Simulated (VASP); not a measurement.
# Ge (Fd-3m) in VASP: a series of runs

Runs on Ge. Level: LDA. Tasks: single point.

Everything below comes from runs of VASP 6.6.1. Logs are shortened: lines on timing, memory, paths and dates and some standing lists are left out, and cuts for length are marked.

**1. The cell of the first run**

Symmetry: Fd-3m, No. 227, cubic system. Conventional cell: a = 5.621 Å, b = 5.621 Å, c = 5.621 Å, α = 90.00°, β = 90.00°, γ = 90.00°. Ge (site symmetry -43m) has 4 Ge at 2.43 Å within 3.2 Å.

**2. Single point, LDA**

File INCAR:

```
PREC = Accurate ; ENCUT = 500
EDIFF = 1E-6 ; ISMEAR = 0
SIGMA = 0.1 ; LREAL = F
LASPH = T ; NELM = 120
ALGO = Normal ; ISIF = 2
LWAVE = F ; LCHARG = T
GGA = CA ; LELF = T
LVHAR = T ; NBANDS = 21
GGA_COMPAT = F
```

File KPOINTS:

```
regular mesh
0
Gamma
  12 12 12
```

File POSCAR:

```
Ge
1.0
    0.0000000000      2.8107241901      2.8107241901
    2.8107241901      0.0000000000      2.8107241901
    2.8107241901      2.8107241901      0.0000000000
Ge
2
Direct
    0.0000000000      0.0000000000      0.0000000000
    0.2500000000      0.2500000000      0.2500000000
```

Potentials or basis: VASP PAW LDA potentials, release 64 (Ge_d).

Run with:

```bash
$ cat potpaw_LDA.64/Ge_d/POTCAR > POTCAR
$ mpirun -np 1 vasp_std > vasp.out
```

OUTCAR:

```text
PREC = Accurate
   ENCUT = 500
   EDIFF = 1E-6
   ISMEAR = 0
   LREAL = F
   LASPH = T
   NELM = 120
   ISIF = 2
   GGA = CA

 ion  position               nearest neighbor table
   1  0.000  0.000  0.000-   2 2.43   2 2.43   2 2.43   2 2.43
   2  0.250  0.250  0.250-   1 2.43   1 2.43   1 2.43   1 2.43

  LATTYP: Found a face centered cubic cell.
 ALAT       =     5.6214483802

  Lattice vectors:

 A1 = (   0.0000000000,   2.8107241901,   2.8107241901)
 A2 = (   2.8107241901,   0.0000000000,   2.8107241901)
 A3 = (   2.8107241901,   2.8107241901,   0.0000000000)

Analysis of symmetry for initial positions (statically):
=====================================================================
 Subroutine PRICEL returns:
 Original cell was already a primitive cell.

 Routine SETGRP: Setting up the symmetry group for a
 face centered cubic supercell.

 Subroutine GETGRP returns: Found 48 space group operations
 (whereof 24 operations were pure point group operations)
 out of a pool of 48 trial point group operations.

The static configuration has the point symmetry T_d .
 The point group associated with its full space group is O_h .

Analysis of symmetry for dynamics (positions and initial velocities):
=====================================================================
 Subroutine PRICEL returns:
 Original cell was already a primitive cell.

 Routine SETGRP: Setting up the symmetry group for a
 face centered cubic supercell.

 Subroutine GETGRP returns: Found 48 space group operations
 (whereof 24 operations were pure point group operations)
 out of a pool of 48 trial point group operations.

The dynamic configuration has the point symmetry T_d .
 The point group associated with its full space group is O_h .

 Subroutine INISYM returns: Found 48 space group operations
 (whereof 24 operations are pure point group operations),
 and found     1 'primitive' translations

----------------------------------------------------------------------------------------

                                     Primitive cell

  volume of cell :      44.4104

  direct lattice vectors                    reciprocal lattice vectors
     0.000000000  2.810724190  2.810724190    -0.177890097  0.177890097  0.177890097
     2.810724190  0.000000000  2.810724190     0.177890097 -0.177890097  0.177890097
     2.810724190  2.810724190  0.000000000     0.177890097  0.177890097 -0.177890097

  length of vectors
[... 74 lines left out ...]
   ISTART =      0    job   : 0-new  1-cont  2-samecut
   ICHARG =      2    charge: 1-file 2-atom 10-const
   ISPIN  =      1    spin polarized calculation?
   LNONCOLLINEAR =      F non collinear calculations
   LSORBIT =      F    spin-orbit coupling
   LASPH  =      T    aspherical Exc in radial PAW
   ENCUT  =  500.0 eV  36.75 Ry    6.06 a.u.   7.25  7.25  7.25*2*pi/ulx,y,z
   NELM   =    120;   NELMIN=  2; NELMDL= -5     # of ELM steps
   EDIFF  = 0.1E-05   stopping-criterion for ELM
   LREAL  =      F    real-space projection
   EDIFFG = 0.1E-04   stopping-criterion for IOM
   NSW    =      0    number of steps for IOM
   IBRION =     -1    ionic relax: 0-MD 1-quasi-New 2-CG
   NFREE  =      0    steps in history (QN), initial steepest desc. (CG)
   ISIF   =      2    stress and relaxation
   ISYM   =      2    0-nonsym 1-usesym 2-fastsym
   POTIM  = 0.5000    time-step for ionic-motion
   TEBEG  =    0.0;   TEEND  =   0.0 temperature during run
   PSTRESS=    0.0 pullay stress
   NELECT =      28.0000    total number of electrons
   NUPDOWN=      -1.0000    fix difference up-down
   EMIN   =  10.00;   EMAX   =-10.00  energy-range for DOS
   EFERMI =   0.00;   METHOD = LEGACY
   ISMEAR =     0;   SIGMA  =   0.10  broadening in eV -4-tet -1-fermi 0-gaus
   EFERMI_NEDOS =   21; number of points for ismear=-14 and -15
   IALGO  =     38    algorithm
   IMIX   =      4    mixing-type and parameters
     AMIX     =   0.40;   BMIX     =  1.00
     AMIX_MAG =   1.60;   BMIX_MAG =  1.00
  volume/ion in A,a.u.               =      22.21       149.85
  Fermi-wavevector in a.u.,A,eV,Ry     =   1.403781  2.652761 26.811646  1.970600
  Thomas-Fermi vector in A             =   2.526408
   LORBIT       =      0    0 simple, 1 ext, 2 COOP (PROOUT), +10 PAW based schemes
   GGA     = CA    functional components
   LHFCALC =     F    Hartree Fock is set to
   AEXX    =    0.0000 exact exchange contribution
   IVDW    =     0    specifies the selected vdW correction
   LEPSILON=     F    determine dielectric tensor
   LRPA    =     F    only Hartree local field effects (RPA)
 non-spin polarized calculation
 Gauss-broadening in eV      SIGMA  =   0.10
  energy-cutoff  :      500.00
  volume of cell :       44.41
 maximum number of plane-waves:      1158
 NGX is ok and might be reduce to    30

 number of electron      28.0000032 magnetization

 Free energy of the ion-electron system (eV)
  ---------------------------------------------------
  ext. energy  EPLUGINS =         0.00000000
  ---------------------------------------------------
  free energy    TOTEN  =       -10.39085638 eV

  energy without entropy =      -10.39063899  energy(sigma->0) =      -10.39074768

 E-fermi :   4.9470     XC(G=0): -10.3798

 val. band max:        4.9136038288   @ k =   0.0000   0.0000   0.0000
 cond. band min:       4.9470145285   @ k =   0.0000   0.0000   0.0000
 fundamental gap:      0.0334106997
 Fermi energy:         4.9469636402

 k-point     1 :       0.0000    0.0000    0.0000
  band No.  band energies     occupation
      1     -20.0547      2.00000
      2     -20.0547      2.00000
      3     -20.0547      2.00000
      4     -20.0163      2.00000
      5     -20.0163      2.00000
      6     -19.7951      2.00000
[... 565 lines left out ...]
     20      14.6474      0.00000
     21      15.2295      0.00000

 [... further k-points ...]
[... 5 lines left out ...]
  --------------------------------------------------------------------------------------
  -------------------------------------------------------------------------------------
  Total        0.0439404      0.0439404      0.0439404      0.0000000      0.0000000     -0.0000000
  in kB        1.5852227      1.5852227      1.5852227      0.0000000      0.0000000     -0.0000000
  external PRESSURE =       1.5852227 kB  Pullay stress =       0.0000000 kB

 VOLUME and BASIS-vectors are now :
 -----------------------------------------------------------------------------
  energy-cutoff  :      500.00
  volume of cell :       44.41
      direct lattice vectors                 reciprocal lattice vectors
     0.000000000  2.810724190  2.810724190    -0.177890097  0.177890097  0.177890097
     2.810724190  0.000000000  2.810724190     0.177890097 -0.177890097  0.177890097
     2.810724190  2.810724190  0.000000000     0.177890097  0.177890097 -0.177890097

 POSITION                                       TOTAL-FORCE (eV/Angst)
 -----------------------------------------------------------------------------------
      0.00000      0.00000      0.00000         0.000000      0.000000      0.000000
      1.40536      1.40536      1.40536        -0.000000     -0.000000     -0.000000
 -----------------------------------------------------------------------------------
    total drift:                                0.000000      0.000000      0.000000

  FREE ENERGIE OF THE ION-ELECTRON SYSTEM (eV)
  ---------------------------------------------------
  free  energy   TOTEN  =       -10.3908563822 eV

  energy  without entropy=      -10.3906389873  energy(sigma->0) =      -10.39074768
```

OSZICAR:

```text
N       E                     dE             d eps       ncg     rms          rms(c)
DAV:   1     0.186604832516E+03    0.18660E+03   -0.14240E+04  3383   0.353E+03
DAV:   2     0.168654869241E+02   -0.16974E+03   -0.16419E+03  3029   0.611E+02
DAV:   3    -0.968958144471E+01   -0.26555E+02   -0.26374E+02  3384   0.141E+02
DAV:   4    -0.105594225737E+02   -0.86984E+00   -0.86940E+00  3404   0.299E+01
DAV:   5    -0.105735933143E+02   -0.14171E-01   -0.14170E-01  3414   0.420E+00    0.336E+00
DAV:   6    -0.104514347150E+02    0.12216E+00   -0.37495E-02  3444   0.160E+00    0.193E+00
DAV:   7    -0.103901263683E+02    0.61308E-01   -0.76660E-02  3170   0.201E+00    0.141E-01
DAV:   8    -0.103908309617E+02   -0.70459E-03   -0.57600E-03  3514   0.840E-01    0.454E-02
DAV:   9    -0.103908598403E+02   -0.28879E-04   -0.95600E-05  3772   0.112E-01    0.139E-02
DAV:  10    -0.103908566279E+02    0.32125E-05   -0.95049E-06  4145   0.402E-02    0.424E-03
DAV:  11    -0.103908563822E+02    0.24562E-06   -0.98243E-07  2418   0.811E-03
   1 F= -.10390856E+02 E0= -.10390748E+02  d E =-.217395E-03
```

stdout:

```text
POSCAR found type information on POSCAR Ge
 POSCAR found :  1 types and       2 ions
 scaLAPACK will be used
 LDA part: xc-table for (Slater(with rela. corr.)+CA(PZ))
 , standard interpolation
 POSCAR, INCAR and KPOINTS ok, starting setup
 FFT: planning ... GRIDC
 FFT: planning ... GRID_SOFT
 FFT: planning ... GRID
 WAVECAR not read
 entering main loop
```

Run time: 87 s. Hardware: 1 thread of Intel Xeon (Emerald Rapids), shared host; peak memory 0.18 GiB.

Results:

- Free energy: -10.3909 eV
- Pressure: 0.2 GPa
- Band gap on the k mesh: 0.03 eV

Levels at points of the mesh, in eV from the valence-band top:
| k point | band 11 | band 12 | band 13 | band 14 | band 15 | band 16 | band 17 | band 18 |
| --- | --- | --- | --- | --- | --- | --- | --- | --- |
| (0.00, 0.00, 0.00) | -12.95 | 0.00 | 0.00 | 0.00 | 0.03 | 2.54 | 2.54 | 2.54 |
| (0.50, 0.00, 0.00) | -10.82 | -7.73 | -1.43 | -1.43 | 0.13 | 3.73 | 3.73 | 6.98 |
| (0.50, 0.50, 0.00) | -9.00 | -9.00 | -3.14 | -3.14 | 0.64 | 0.64 | 9.57 | 9.57 |

Caveat: the smearing spreads over this small gap.

**3. Single point, LDA**

File INCAR:

```
SYSTEM = Ge
PREC = Accurate
ENCUT = 500
EDIFF = 1E-6
ISMEAR = 0
SIGMA = 0.1
LREAL = .False.
LASPH = .True.
NELM = 120
ALGO = Normal
ISIF = 2
LWAVE = .False.
LCHARG = .False.
NBANDS = 21
GGA_COMPAT = .False.
```

File KPOINTS:

```
regular mesh
0
Gamma
  14 14 14
  0 0 0
```

POSCAR is that of step 2.

Potentials or basis: VASP PAW LDA potentials, release 64 (Ge_d).

Run with:

```bash
$ cat potpaw_LDA.64/Ge_d/POTCAR > POTCAR
$ mpirun -np 1 vasp_std > vasp.out
```

It took 44 s on 1 thread of Intel Xeon 8481C, shared host; peak memory 0.19 GiB.

Results (log left out):

- Free energy: -10.3917 eV
- Pressure: 0.2 GPa
- Band gap on the k mesh: 0.03 eV

Levels at points of the mesh, in eV from the valence-band top:
```tsv
k point	band 12	band 13	band 14	band 15	band 16	band 17
(0.00, 0.00, 0.00)	0.00	0.00	0.00	0.03	2.54	2.54
(0.50, 0.00, 0.00)	-7.73	-1.43	-1.43	0.13	3.73	3.73
(0.50, 0.50, 0.00)	-9.00	-3.14	-3.14	0.64	0.64	9.57
```

Caveat: the smearing spreads over this small gap. A k mesh can miss the band edges.

The gap in the log of VASP goes by the Fermi energy; the results here count the filled bands.